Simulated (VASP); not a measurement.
# P: relaxation of cell and atoms with PBE

The system is P.

```
P
1.0
     5.04377   -4.48541    0.00000
     5.04377    4.48541    0.00000
    -0.01394    0.00000    5.83539
P
8
Cartesian
  8.4572 0.0000 1.4725
  1.6164 0.0000 4.3629
  7.2023 0.0000 3.2896
  2.8713 0.0000 2.5458
  6.5449 1.1038 1.4935
  3.5287 1.1038 4.3419
  3.5287 -1.1038 4.3419
  6.5449 -1.1038 1.4935
```

```json
{"Program": "VASP 6.6.1", "Task": "relaxation of cell and atoms", "Functional": "PBE", "Potentials or basis": "VASP PAW PBE potentials, release 64 (P)", "Cutoff": "600 eV", "k mesh": "4 × 4 × 4", "Occupations": "gaussian, width 0.02 eV", "Spin": "no spin polarisation", "Dipole correction": "no", "Further INCAR settings": "ALGO = Normal; EDIFF = 1e-06; IBRION = 2; EDIFFG = -0.01; NSW = 100; ISIF = 3"}
```

- Relaxed volume: 34.95 Å³/atom
- Relaxed cell: a = 6.887 Å, b = 6.887 Å, c = 5.938 Å, α = 90.13°, β = 90.13°, γ = 83.06°
- Space group after relaxing (to 0.1 Å): C2/m (No. 12)
- Energy gained by relaxing: 0.7 meV/atom
- Ionic steps: 19
- Pressure after relaxing: 0.0 GPa
- Largest force after relaxing: 0.005 eV/Å
- Band gap on the k mesh: 3.60 eV (least direct gap 3.63 eV)

Forces in eV/Å, atoms in the order of the input:
```
P    0.003  0.000 -0.002
P   -0.003  0.000  0.002
P    0.004  0.000  0.003
P   -0.004  0.000 -0.003
P    0.000 -0.002 -0.001
P    0.000 -0.002  0.001
P    0.000  0.002  0.001
P    0.000  0.002 -0.001
```

The path:
| step | energy change (eV) | largest force (eV/Å) | pressure (GPa) | volume (Å³) |
| --- | --- | --- | --- | --- |
| 1 | 0.0000 | 0.1337 | -0.19 | 264.03 |
| 2 | 0.0040 | 0.2391 | 0.58 | 262.57 |
| 3 | -0.0013 | 0.0175 | 0.06 | 263.55 |
| 4 | -0.0013 | 0.0192 | 0.06 | 263.55 |
| 5 | -0.0015 | 0.0161 | 0.06 | 263.94 |
| 6 | -0.0020 | 0.0341 | 0.05 | 265.09 |
| 7 | -0.0022 | 0.0881 | 0.03 | 267.42 |
| 8 | -0.0022 | 0.0681 | 0.03 | 266.64 |
| 9 | -0.0023 | 0.0674 | 0.04 | 266.75 |
| 10 | -0.0025 | 0.0653 | 0.03 | 267.07 |
| 11 | -0.0028 | 0.0606 | 0.03 | 267.71 |
| 12 | -0.0034 | 0.0520 | 0.03 | 269.00 |
| 13 | -0.0043 | 0.0381 | 0.02 | 271.59 |
| 14 | -0.0051 | 0.0561 | 0.02 | 276.81 |
| 15 | -0.0055 | 0.0215 | 0.00 | 278.40 |
| 16 | -0.0056 | 0.0110 | -0.02 | 279.40 |
| 17 | -0.0056 | 0.0118 | -0.02 | 279.55 |
| 18 | -0.0056 | 0.0112 | 0.02 | 279.62 |
| 19 | -0.0056 | 0.0047 | 0.00 | 279.59 |

Final structure:
```
CELL_PARAMETERS angstrom
5.15573 -4.56611 -0.00156
5.15573 4.56611 -0.00156
-0.01602 0.00000 5.93830
ATOMIC_POSITIONS crystal
P 0.83626 0.83626 0.25298
P 0.16374 0.16374 0.74702
P 0.71601 0.71601 0.55877
P 0.28399 0.28399 0.44123
P 0.53067 0.77195 0.25735
P 0.22805 0.46933 0.74265
P 0.46933 0.22805 0.74265
P 0.77195 0.53067 0.25735
```

Levels at points of the mesh, in eV from the valence-band top:
| k point | band 16 | band 17 | band 18 | band 19 | band 20 | band 21 | band 22 | band 23 | band 24 | band 25 |
| --- | --- | --- | --- | --- | --- | --- | --- | --- | --- | --- |
| (0.00, 0.00, 0.00) | -0.76 | -0.36 | -0.30 | -0.25 | -0.20 | 3.60 | 3.81 | 4.07 | 4.13 | 4.82 |
| (0.50, 0.00, 0.00) | -0.90 | -0.37 | -0.29 | -0.20 | -0.16 | 3.96 | 4.09 | 4.19 | 4.19 | 4.45 |
| (0.50, 0.50, 0.00) | -0.99 | -0.41 | -0.34 | -0.18 | -0.11 | 3.60 | 3.79 | 4.01 | 4.08 | 4.08 |
| (0.00, 0.00, 0.50) | -0.85 | -0.79 | -0.60 | -0.19 | -0.11 | 4.07 | 4.31 | 4.35 | 4.50 | 4.81 |
| (0.50, 0.00, 0.50) | -0.82 | -0.61 | -0.27 | -0.23 | 0.00 | 3.63 | 3.80 | 4.34 | 4.34 | 4.65 |
| (0.50, 0.50, 0.50) | -0.84 | -0.47 | -0.41 | -0.32 | -0.29 | 3.87 | 4.02 | 4.12 | 4.27 | 4.28 |

It took 30 min on 1 thread of Intel Xeon 8259CL (shared host), peak memory 0.46 GiB.

Caveat: this functional lacks dispersion, which holds the molecules together, so the pressure and a relaxed volume are unreliable; this functional lacks dispersion, which binds layers or chains, so the pressure and a relaxed spacing across them are unreliable. A k mesh can miss the band edges.
